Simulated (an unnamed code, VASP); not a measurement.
One calculation of ZnCu2SnS4, two programs

```xyz
8
Lattice="-2.7171 2.7171 5.4248 2.7171 -2.7171 5.4248 2.7171 2.7171 -5.4248" Properties=species:S:1:pos:R:3 pbc="T T T"
Sn    0.0000    0.0000    5.4248
Zn    2.7171    0.0000    2.7124
Cu    0.0000    2.7171    2.7124
Cu    0.0000    0.0000    0.0000
S     1.3944    1.3922    4.0338
S    -1.3922    1.3944    6.8158
S     1.3227    1.3249   -1.3910
S     4.1093    1.3227    1.3910
```

Alike in both runs: functional LDA; k mesh 7 × 7 × 7; occupations fermi-dirac, width 0.05 eV; no spin polarisation.

|  | VASP | unnamed code |
| --- | --- | --- |
| version | VASP 6.6.1 | unnamed code |
| potentials or method | VASP PAW LDA potentials, release 64 (Sn_d, Zn, Cu, S) | unnamed-code PAW |
| plane-wave cutoff (eV) | 520 | 420 |
| valence electrons in the cell | 72 | 88 |
| task | single point | band structure |

|  | VASP | unnamed code | unnamed code less VASP |
| --- | --- | --- | --- |
| gap on the k mesh at the Fermi level (eV) | 0.23 | 0.18 | -0.046 |
| least direct gap on the mesh (eV) | 0.23 | 0.18 | -0.046 |
| pressure (GPa) | -4.0 | -4.1 | -0.09 |
| traceless stress, the component that is largest in VASP (GPa) | -0.06 | -0.06 | +0.002 |
| rms of the force components (eV/Å) | 0.264 | 0.279 | +0.0160 |

LDA's correlation is that of Perdew and Zunger in VASP and of Perdew and Wang (1992) in the unnamed code. Atom by atom the forces differ by 0.017 eV/Å (rms over components). VASP's potentials hold 72 valence electrons a cell and the unnamed code's 88, so a difference there can come from the potentials and not from the codes.

Cost of the runs:

|  | VASP | unnamed code |
| --- | --- | --- |
| wall time | not given | 53 s |
| run on | 1 core | 4 threads |
| processor | Intel Xeon 6975P-C (Granite Rapids) | Arm Neoverse V2 |
| launch command | `mpirun -np 1 vasp_std > vasp.out` | `dft run input.yaml --threads 4 --pin off --max-ram 11264MiB --backend cpu --events-out ev --progress --plain --runs-dir out` |

Each time is that of a single run on a host shared with other jobs, which can slow it. A run may also have computed things that aren't shown. The unnamed code was a development build. These times show the scale of the cost.
